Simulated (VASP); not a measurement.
# ZnO in VASP: single point with PBE+D3(BJ)

Aim: the single point of ZnO with PBE+D3(BJ).

Everything below comes from runs of VASP 6.6.1. Logs are shortened: lines on timing, memory, paths and dates and some standing lists are left out, and cuts for length are marked.

## 1. The cell of the first run

The cell holds a slab with vacuum, 4 atoms: a = 3.272 Å, b = 3.272 Å, c = 17.500 Å, α = 90.00°, β = 90.00°, γ = 120.00°.

## 2. Single point, PBE+D3(BJ) (layers slid over each other)

The input, INCAR:

```
  PREC = Accurate
  ENCUT = 520
  EDIFF = 1E-6
  ISMEAR = 0
  SIGMA = 0.05
  LREAL = False
  LASPH = True
  NELM = 120
  ALGO = Normal
  ISIF = 2
  LWAVE = False
  LCHARG = False
  LDIPOL = True
  IDIPOL = 3
  DIPOL = 0.5 0.5 0.391
  GGA = PE
  IVDW = 12
  NBANDS = 26
  GGA_COMPAT = False
  NELMDL = -8
```

The input, KPOINTS:

```
regular mesh
0
Gamma
  9 9 1
```

The input, POSCAR:

```
ZnO
1.0
    3.2718507662      0.0000000000      0.0000000000
   -1.6359253831      2.8335058809      0.0000000000
    0.0000000000      0.0000000000     17.5000000000
Zn O
2 2
Direct
    0.3333333333      0.6666666667      0.2571428571
    0.5555555556      0.4444444444      0.5257142857
    0.6666666667      0.3333333333      0.2571428571
    0.2222222222      0.7777777778      0.5257142857
```

Potentials or basis: VASP PAW PBE potentials, release 64 (Zn, O).

The run is started by

```bash
$ cat potpaw_PBE.64/Zn/POTCAR potpaw_PBE.64/O/POTCAR > POTCAR
$ mpirun -np 1 vasp_std > vasp.out
```

OUTCAR:

```text
PREC = Accurate
   ENCUT = 520
   EDIFF = 1E-6
   ISMEAR = 0
   LREAL = False
   LASPH = True
   NELM = 120
   ISIF = 2
   GGA = PE
   IVDW = 12
   NELMDL = -8
 IVDW          = 12

 ion  position               nearest neighbor table
   1  0.333  0.667  0.257-   3 1.89   3 1.89   3 1.89
   2  0.556  0.444  0.526-   4 1.89   4 1.89   4 1.89
   3  0.667  0.333  0.257-   1 1.89   1 1.89   1 1.89
   4  0.222  0.778  0.526-   2 1.89   2 1.89   2 1.89

  LATTYP: Found a hexagonal cell.
 ALAT       =     3.2718507662
 C/A-ratio  =     5.3486547066

  Lattice vectors:

 A1 = (   3.2718507662,   0.0000000000,   0.0000000000)
 A2 = (  -1.6359253831,   2.8335058809,   0.0000000000)
 A3 = (   0.0000000000,   0.0000000000,  17.5000000000)

Analysis of symmetry for initial positions (statically):
=====================================================================
 Subroutine PRICEL returns:
 Original cell was already a primitive cell.

 Routine SETGRP: Setting up the symmetry group for a
 hexagonal supercell.

 Subroutine GETGRP returns: Found  4 space group operations
 (whereof  2 operations were pure point group operations)
 out of a pool of 24 trial point group operations.

The static configuration has the point symmetry C_1h.
 The point group associated with its full space group is C_2h.

Analysis of symmetry for dynamics (positions and initial velocities):
=====================================================================
 Subroutine PRICEL returns:
 Original cell was already a primitive cell.

 Routine SETGRP: Setting up the symmetry group for a
 hexagonal supercell.

 Subroutine GETGRP returns: Found  4 space group operations
 (whereof  2 operations were pure point group operations)
 out of a pool of 24 trial point group operations.

The dynamic configuration has the point symmetry C_1h.
 The point group associated with its full space group is C_2h.

 Subroutine INISYM returns: Found  4 space group operations
 (whereof  2 operations are pure point group operations),
 and found     1 'primitive' translations

----------------------------------------------------------------------------------------

                                     Primitive cell

  volume of cell :     162.2391

  direct lattice vectors                    reciprocal lattice vectors
     3.271850766  0.000000000  0.000000000     0.305637412  0.176459842  0.000000000
    -1.635925383  2.833505881  0.000000000     0.000000000  0.352919684  0.000000000
     0.000000000  0.000000000 17.500000000     0.000000000  0.000000000  0.057142857

  length of vectors
     3.271850766  3.271850766 17.500000000     0.352919684  0.352919684  0.057142857

  position of ions in fractional coordinates (direct lattice)
     0.333333333  0.666666667  0.257142857
     0.555555556  0.444444444  0.525714286
     0.666666667  0.333333333  0.257142857
     0.222222222  0.777777778  0.525714286

  ion indices of the primitive-cell ions
   primitive index   ion index
                 1           1
                 2           2
                 3           3
                 4           4

----------------------------------------------------------------------------------------

 KPOINTS: regular mesh

Automatic generation of k-mesh.
 Grid dimensions read from file:
 generate k-points for:    9    9    1

 Generating k-lattice:

  Cartesian coordinates                     Fractional coordinates (reciprocal lattice)
     0.033959712  0.019606649  0.000000000     0.111111111 -0.000000000  0.000000000
     0.000000000  0.039213298  0.000000000     0.000000000  0.111111111  0.000000000
     0.000000000  0.000000000  0.057142857     0.000000000  0.000000000  1.000000000

  Length of vectors
     0.039213298  0.039213298  0.057142857

  Shift w.r.t. Gamma in fractional coordinates (k-lattice)
     0.000000000  0.000000000  0.000000000

 Subroutine IBZKPT returns following result:
 ===========================================

 Found     25 irreducible k-points:

 Following reciprocal coordinates:
            Coordinates               Weight
  0.000000  0.000000  0.000000      1.000000
  0.111111  0.000000  0.000000      4.000000
 -0.111111  0.111111  0.000000      2.000000
  0.222222  0.000000  0.000000      4.000000
 -0.222222  0.222222  0.000000      2.000000
  0.333333  0.000000  0.000000      4.000000
[... 16 lines left out ...]
 -0.222222 -0.444444  0.000000      4.000000
  0.444444  0.333333  0.000000      4.000000
   k-points           NKPTS =     25   k-points in BZ     NKDIM =     25   number of bands    NBANDS=     26
   number of dos      NEDOS =    301   number of ions     NIONS =      4
   total plane-waves  NPLWV =  80640
   dimension x,y,z NGX =    24 NGY =   24 NGZ =  140
   dimension x,y,z NGXF=    48 NGYF=   48 NGZF=  280
   ions per type =               2   2
   NGX,Y,Z   is equivalent  to a cutoff of  12.19, 12.19, 13.30 a.u.
   NGXF,Y,Z  is equivalent  to a cutoff of  24.39, 24.39, 26.60 a.u.
 SYSTEM =  unknown system
   PREC   = accura    normal or accurate (medium, high low for compatibility)
   ISTART =      0    job   : 0-new  1-cont  2-samecut
   ICHARG =      2    charge: 1-file 2-atom 10-const
   ISPIN  =      1    spin polarized calculation?
   LNONCOLLINEAR =      F non collinear calculations
   LSORBIT =      F    spin-orbit coupling
   LASPH  =      T    aspherical Exc in radial PAW
   ENCUT  =  520.0 eV  38.22 Ry    6.18 a.u.   6.08  6.08 32.54*2*pi/ulx,y,z
   NELM   =    120;   NELMIN=  2; NELMDL= -8     # of ELM steps
   EDIFF  = 0.1E-05   stopping-criterion for ELM
   LREAL  =      F    real-space projection
   EDIFFG = 0.1E-04   stopping-criterion for IOM
   NSW    =      0    number of steps for IOM
   IBRION =     -1    ionic relax: 0-MD 1-quasi-New 2-CG
   NFREE  =      0    steps in history (QN), initial steepest desc. (CG)
   ISIF   =      2    stress and relaxation
   ISYM   =      2    0-nonsym 1-usesym 2-fastsym
   POTIM  = 0.5000    time-step for ionic-motion
   TEBEG  =    0.0;   TEEND  =   0.0 temperature during run
   PSTRESS=    0.0 pullay stress
   NELECT =      36.0000    total number of electrons
   NUPDOWN=      -1.0000    fix difference up-down
   EMIN   =  10.00;   EMAX   =-10.00  energy-range for DOS
   EFERMI =   0.00;   METHOD = LEGACY
   ISMEAR =     0;   SIGMA  =   0.05  broadening in eV -4-tet -1-fermi 0-gaus
   EFERMI_NEDOS =   21; number of points for ismear=-14 and -15
   IALGO  =     38    algorithm
   IMIX   =      4    mixing-type and parameters
     AMIX     =   0.40;   BMIX     =  1.00
     AMIX_MAG =   1.60;   BMIX_MAG =  1.00
  volume/ion in A,a.u.               =      40.56       273.71
  Fermi-wavevector in a.u.,A,eV,Ry     =   0.991114  1.872935 13.365108  0.982308
  Thomas-Fermi vector in A             =   2.122833
   LORBIT       =      0    0 simple, 1 ext, 2 COOP (PROOUT), +10 PAW based schemes
   GGA     = PE    functional components
   LHFCALC =     F    Hartree Fock is set to
   AEXX    =    0.0000 exact exchange contribution
   IVDW    =    12    specifies the selected vdW correction
   LEPSILON=     F    determine dielectric tensor
   LRPA    =     F    only Hartree local field effects (RPA)
 non-spin polarized calculation
 Gauss-broadening in eV      SIGMA  =   0.05
  energy-cutoff  :      520.00
  volume of cell :      162.24
 maximum number of plane-waves:      4400
   NGX = 13   NGY = 13   NGZ = 65

 dipolmoment           0.000000      0.000000      0.000072 electrons x Angstroem

 number of electron      36.0000022 magnetization

 dipolmoment           0.000000      0.000000     -0.000010 electrons x Angstroem

 Free energy of the ion-electron system (eV)
  ---------------------------------------------------
  ext. energy  EPLUGINS =         0.00000000
  ---------------------------------------------------
  free energy    TOTEN  =       -16.96332712 eV

  energy without entropy =      -16.96332712  energy(sigma->0) =      -16.96332712

 E-fermi :  -3.0609     XC(G=0):  -4.2726

 val. band max:       -3.3174052591   @ k =   0.0000   0.0000   0.0000
 cond. band min:      -1.8961228179   @ k =   0.0000   0.0000   0.0000
 fundamental gap:      1.4212824411
 Fermi energy:        -3.0609302780

 k-point     1 :       0.0000    0.0000    0.0000
  band No.  band energies     occupation
      1     -20.8566      2.00000
      2     -20.8534      2.00000
      3      -9.4925      2.00000
      4      -9.4924      2.00000
      5      -9.4923      2.00000
      6      -9.4921      2.00000
[... 18 lines left out ...]
     25       4.0395      0.00000
     26       6.8452      0.00000

 k-point     2 :       0.1111    0.0000    0.0000
  band No.  band energies     occupation
      1     -20.8011      2.00000
      2     -20.7982      2.00000
      3      -9.5170      2.00000
      4      -9.5166      2.00000
      5      -9.4090      2.00000
      6      -9.4088      2.00000
[... 18 lines left out ...]
     25       4.1554      0.00000
     26       6.9839      0.00000

 k-point     3 :      -0.1111    0.1111    0.0000
  band No.  band energies     occupation
      1     -20.8011      2.00000
      2     -20.7982      2.00000
      3      -9.5173      2.00000
      4      -9.5165      2.00000
      5      -9.4090      2.00000
      6      -9.4086      2.00000
[... 572 lines left out ...]
 k-point    23 :      -0.2222   -0.4444    0.0000
  band No.  band energies     occupation
      1     -20.3318      2.00000
      2     -20.3312      2.00000
      3      -9.1597      2.00000
      4      -9.1588      2.00000
      5      -8.5923      2.00000
      6      -8.5881      2.00000
[... 18 lines left out ...]
     25       6.0323      0.00000
     26       6.6141      0.00000

 k-point    24 :       0.4444    0.3333    0.0000
  band No.  band energies     occupation
      1     -20.3320      2.00000
      2     -20.3310      2.00000
      3      -9.1598      2.00000
      4      -9.1588      2.00000
      5      -8.5931      2.00000
      6      -8.5873      2.00000
[... 18 lines left out ...]
     25       6.1849      0.00000
     26       6.3957      0.00000

 [... further k-points ...]

------------------------ aborting loop because EDIFF is reached ----------------------------------------

 vacuum level on the upper side and lower side of the slab       (xc-potential included)        -0.119        -0.115

 Edisp (eV)   -0.38711

 E8    (eV) :    -0.1488

  FORCE on cell =-STRESS in cart. coord.  units (eV):
  Direction    XX          YY          ZZ          XY          YZ          ZX
  --------------------------------------------------------------------------------------
  -------------------------------------------------------------------------------------
  Total       0.41453     0.41937    -0.32026     0.00419    -0.00917     0.01589
  in kB       4.09365     4.14147    -3.16273     0.04141    -0.09060     0.15693
  external pressure =        1.69 kB  Pullay stress =        0.00 kB

 VOLUME and BASIS-vectors are now :
 -----------------------------------------------------------------------------
  energy-cutoff  :      520.00
  volume of cell :      162.24
      direct lattice vectors                 reciprocal lattice vectors
     3.271850766  0.000000000  0.000000000     0.305637412  0.176459842  0.000000000
    -1.635925383  2.833505881  0.000000000     0.000000000  0.352919684  0.000000000
     0.000000000  0.000000000 17.500000000     0.000000000  0.000000000  0.057142857

 POSITION                                       TOTAL-FORCE (eV/Angst)
 -----------------------------------------------------------------------------------
     -0.00000      1.88900      4.50000        -0.001759      0.001015      0.047168
      1.09062      1.25934      9.20000         0.001759     -0.001015     -0.047168
      1.63593      0.94450      4.50000        -0.001603      0.000925      0.009945
     -0.54531      2.20384      9.20000         0.001603     -0.000925     -0.009945
 -----------------------------------------------------------------------------------
    total drift:                               -0.000007      0.000005     -0.000699

  FREE ENERGIE OF THE ION-ELECTRON SYSTEM (eV)
  ---------------------------------------------------
  free  energy   TOTEN  =       -17.3504400436 eV

  energy  without entropy=      -17.3504400436  energy(sigma->0) =      -17.35044004

 vacuum level on the upper side and lower side of the slab         1.801         1.812
```

It took 2.7 min on 1 thread of Intel Xeon 8481C, shared host; peak memory 0.32 GiB.

Results:

```
Free energy                : -17.3504 eV
Largest force              : 0.047 eV/Å
Band gap on the k mesh     : 1.42 eV
Dispersion energy per atom : -0.097 eV
```

Forces in eV/Å, atoms in the order of the input:
```
Zn  -0.002  0.001  0.047
Zn   0.002 -0.001 -0.047
O   -0.002  0.001  0.010
O    0.002 -0.001 -0.010
```

Caveat: the cell differs from its parent crystal (layers slid over each other).
